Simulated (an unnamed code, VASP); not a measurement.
**Mn in VASP and in the unnamed code**

```
CELL_PARAMETERS angstrom
3.18314 0.00000 0.00000
0.00000 3.18314 0.00000
0.00000 0.00000 3.18314
ATOMIC_POSITIONS crystal
Mn 0.00000 0.00000 0.00000
Mn 0.50000 0.50000 0.50000
```

Alike in both runs: task single point; functional r2SCAN; k mesh 11 × 11 × 11; occupations fermi-dirac, width 0.05 eV; collinear spin.

|  | VASP | unnamed code |
| --- | --- | --- |
| version | VASP 6.6.1 | unnamed code |
| potentials or method | VASP PAW PBE potentials, release 64 (Mn_pv) | plane waves (500 eV) with PAW, scalar-relativistic |
| plane-wave cutoff (eV) | 520 | 500 |
| valence electrons in the cell | 26 | 30 |

|  | VASP | unnamed code | unnamed code less VASP |
| --- | --- | --- | --- |
| pressure (GPa) | -5.3 | -5.4 | -0.12 |
| net moment per atom (μB) | 0.00 | 0.00 | 0.000 |
| size of the moment on the site where the two differ most (μB) | 3.98 | 4.00 | +0.022 |

VASP's potentials were made for PBE, not for r2SCAN. Site moments also hang on the region over which each program counts them. VASP's potentials hold 26 valence electrons a cell and the unnamed code's 30, so a difference there can come from the potentials and not from the codes. The unnamed code's warnings: stability check not made.

Run times:

- unnamed code: 9.6 s of wall time on 1 thread of an Intel Xeon Platinum 8259CL (Skylake/Cascade Lake), started by `dft run input.yaml --threads 1 --pin off --max-ram 3584MiB --backend cpu --events-out ev --progress --plain --runs-dir out`.

Each run was timed once on a host shared with other jobs, which can slow it. A run may also have computed things that aren't shown. The unnamed code was a development build.
